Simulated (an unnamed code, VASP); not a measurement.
**One calculation of MoH6, two programs**

```
H Mo
1.0
     3.45115    0.00000    0.00000
     0.00000    3.45115    0.00000
     0.00000    0.00000    4.53830
H Mo
6 1
Cartesian
  1.7256 0.0000 0.0000
  1.7256 0.0000 2.2692
  0.0000 1.7256 0.0000
  0.0000 1.7256 2.2692
  0.0000 0.0000 1.7617
  0.0000 0.0000 2.7766
  0.0000 0.0000 0.0000
```

Change from the starting cell: ordered vacancies on the cation sites of rhenium trioxide (P4/mmm, No. 123).

Alike in both runs: task single point; functional PBE; k mesh 6 × 6 × 4; occupations gaussian, width 0.1 eV; collinear spin.

|  | VASP | unnamed code |
| --- | --- | --- |
| version | VASP 6.6.1 | unnamed code |
| potentials or method | VASP PAW PBE potentials, release 64 (H, Mo_sv) | scalar-relativistic, plane waves, PAW |
| plane-wave cutoff (eV) | 520 | 420 |
| valence electrons in the cell | 20 | 20 |

```csv
,VASP,unnamed code,unnamed code less VASP
gap on the k mesh at the Fermi level (eV),none,none,-
pressure (GPa),3.4,3.5,+0.11
"traceless stress, the component that is largest in VASP (GPa)",-4.71,-4.70,+0.018
rms of the force components (eV/Å),0.068,0.065,-0.0029
net moment per atom (μB),0.22,0.22,0.000
size of the moment on the site where the two differ most (μB),1.71,0.74,-0.966
```

Site moments also hang on the region over which each program counts them. Atom by atom the forces differ by 0.003 eV/Å (rms over components). A gap of «none» marks a metal or a gap that the smearing closes.

Cost of the runs:

|  | VASP | unnamed code |
| --- | --- | --- |
| wall time | not given | 8 s |
| run on | 1 core | 1 thread |
| processor | Intel Xeon Platinum 8488C (Sapphire Rapids) | Arm Neoverse V2 |
| launch command | `mpirun -np 1 vasp_std > vasp.out` | `dft run input.yaml --threads 1 --pin off --max-ram 2048MiB --backend cpu --events-out ev --progress --plain --runs-dir out` |

Each run was timed once on a shared host, so it is rough. A run may also have computed things that aren't shown. The unnamed code was a development build.
